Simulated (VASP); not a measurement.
SiB4: single point with PBE

The system is SiB4.

```xyz
5
Lattice="-2.2698 2.2698 2.2698 2.2698 -2.2698 2.2698 2.2698 2.2698 -2.2698" Properties=species:S:1:pos:R:3 pbc="T T T"
Si    0.0000    0.0000    0.0000
B     1.1349    1.1349    1.1349
B     1.1349    1.1349   -1.1349
B     1.1349   -1.1349    1.1349
B    -1.1349    1.1349    1.1349
```

The cell was generated, and may not be a known phase.

```json
{
 "Program": "VASP 6.6.1",
 "Task": "single point",
 "Functional": "PBE",
 "Potentials or basis": "VASP PAW PBE potentials, release 64 (Si, B)",
 "Cutoff": "500 eV",
 "k mesh": "6 × 6 × 6",
 "Occupations": "gaussian, width 0.1 eV",
 "Spin": "no spin polarisation",
 "Dipole correction": "no",
 "Further INCAR settings": "ALGO = Normal; EDIFF = 1e-06; NBANDS = 16"
}
```

| Quantity | Value |
| --- | --- |
| Pressure | -0.2 GPa |
| Band gap on the k mesh | zero (bands 8 and 9 overlap by 2.90 eV) |

Levels at points of the mesh, in eV from the Fermi level:
```tsv
k point	band 6	band 7	band 8	band 9	band 10	band 11
(0.00, 0.00, 0.00)	-2.19	-2.19	-1.76	-1.76	-1.76	1.20
(0.50, 0.00, 0.00)	-4.72	-0.35	0.68	1.47	1.53	2.97
(0.50, 0.50, 0.50)	-5.97	-0.44	-0.44	-0.44	5.31	7.87
```

It took 21 s on 1 thread of Intel Xeon 8481C, with other jobs on the host, peak memory 0.16 GiB.
